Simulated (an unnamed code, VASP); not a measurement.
S: VASP beside the unnamed code

```
S
1.0
     5.20998    3.00798    1.45850
    -5.20998    3.00798    1.45850
     0.00000   -6.01596    1.45850
S
6
Direct
  0.59431 0.35371 0.24328
  0.24328 0.59431 0.35371
  0.35371 0.24328 0.59431
  0.40569 0.64629 0.75672
  0.75672 0.40569 0.64629
  0.64629 0.75672 0.40569
```

Alike in both runs: functional PBEsol; k mesh 9 × 9 × 9; occupations gaussian, width 0.02 eV; no spin polarisation.

The unnamed code relaxed the structure, and its values are those at the end. VASP's run is a single point on that final structure, the one shown.

|  | VASP | unnamed code |
| --- | --- | --- |
| version | VASP 6.6.1 | unnamed code |
| potentials or method | VASP PAW PBE potentials, release 64 (S) | scalar-relativistic, plane waves, PAW |
| plane-wave cutoff (eV) | 520 | 420 |
| valence electrons in the cell | 36 | 36 |

The unnamed code gave:

```
gap on the k mesh at the Fermi level (eV) : 2.03
least direct gap on the mesh (eV)         : 2.10
pressure (GPa)                            : 0.0
rms of the force components (eV/Å)        : 0.005
```

Question: Estimate VASP's values.

Answer: gap on the k mesh at the Fermi level (eV): 2.08; least direct gap on the mesh (eV): 2.15; pressure (GPa): -0.4; rms of the force components (eV/Å): 0.061.

VASP's potentials were made for PBE, not for PBEsol. With one functional, cell and mesh, what is left measures potentials, basis and numerics.
